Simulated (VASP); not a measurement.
Input of a VASP 6.6.1 run:

INCAR

```
SYSTEM = CsBr
PREC = Accurate ; ENCUT = 500
EDIFF = 1E-6 ; ISMEAR = -1
SIGMA = 0.05 ; LREAL = .False.
LASPH = .True. ; NELM = 120
ALGO = Normal ; ISIF = 2
LWAVE = .False. ; LCHARG = .False.
GGA = RE ; NBANDS = 15
GGA_COMPAT = .False.
```

KPOINTS

```
regular mesh
0
Gamma
  6 6 6
  0 0 0
```

The input POSCAR:

```
CsBr
1.0
    0.0000000000      3.8010649066      3.8010649066
    3.8010649066      0.0000000000      3.8010649066
    3.8010649066      3.8010649066      0.0000000000
Cs Br
1 1
Direct
    0.0000000000      0.0000000000      0.0000000000
    0.5000000000      0.5000000000      0.5000000000
```

Potentials or basis: VASP PAW PBE potentials, release 64 (Cs_sv, Br).

The run is started by

```console
$ cat potpaw_PBE.64/Cs_sv/POTCAR potpaw_PBE.64/Br/POTCAR > POTCAR
$ mpirun -np 1 vasp_std > vasp.out
```

Q: Predict the band gap on the k mesh.

A: 4.35 eV.

Q: What does it give for the pressure?

A: 0.0 GPa.

Caveat: the PAW data sets were made with another functional, which shifts forces and pressure a little; spin-orbit coupling is left out, which moves the levels of the heavy elements. A k mesh can miss the band edges.

Time and hardware: the revPBE single point behind this (2 atoms in its input) took 28 s of wall time on one MPI rank of AMD EPYC 7R13 (Zen 3). The host was shared with other jobs.
